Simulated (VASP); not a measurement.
Crystal: V2O3.

```
V O
1.0
     2.47600    1.42952    4.66733
    -2.47600    1.42952    4.66733
     0.00000   -2.85904    4.66733
V O
4 6
Direct
  0.84630 0.84630 0.84630
  0.65370 0.65370 0.65370
  0.15370 0.15370 0.15370
  0.34630 0.34630 0.34630
  0.06500 0.43500 0.75000
  0.75000 0.06500 0.43500
  0.43500 0.75000 0.06500
  0.93500 0.56500 0.25000
  0.25000 0.93500 0.56500
  0.56500 0.25000 0.93500
```

Base run:

- Program: VASP 6.6.1
- Functional: PBE
- Potentials or basis: VASP PAW PBE potentials, release 64 (V_sv, O)
- Cutoff: 600 eV
- k mesh: 4 × 4 × 4
- Occupations: fermi-dirac, width 0.02 eV
- Spin: collinear spin, antiferromagnetic start
- Starting moments: [2.0, -2.0, -2.0, 2.0, 0.0, 0.0, 0.0, 0.0, 0.0, 0.0] μB
- Hubbard terms: V d U = 6.5 eV

Its results: band gap on the k mesh 2.97 eV (least direct gap 3.04 eV); pressure 28.1 GPa; net moment 0.00 μB per cell; site moments V +1.90, -1.90 (each value once); O +0.00 μB; largest force 0.903 eV/Å.

Problem. The run is repeated on the same cell with these changes: k mesh from 4 × 4 × 4 to 2 × 2 × 2. What comes out?

Solution. Band gap on the k mesh 3.04 eV; pressure 28.1 GPa; net moment 0.00 μB per cell; site moments V +1.91, -1.91 (each value once); O +0.00 μB; largest force 0.913 eV/Å.

Caveats: some runs use coarse meshes; the cell stands under pressure (at least some runs).

A k mesh can miss the band edges.

Cost: of two timed runs behind this (PBE+U single point; inputs of 10 atoms), the shorter took 76 s of wall time and the longer 3.1 min, on one MPI rank of Intel Xeon 6975P-C (Granite Rapids). Launch command: `mpirun -np 1 vasp_std > vasp.out`. The hosts were shared, so the times are rough.
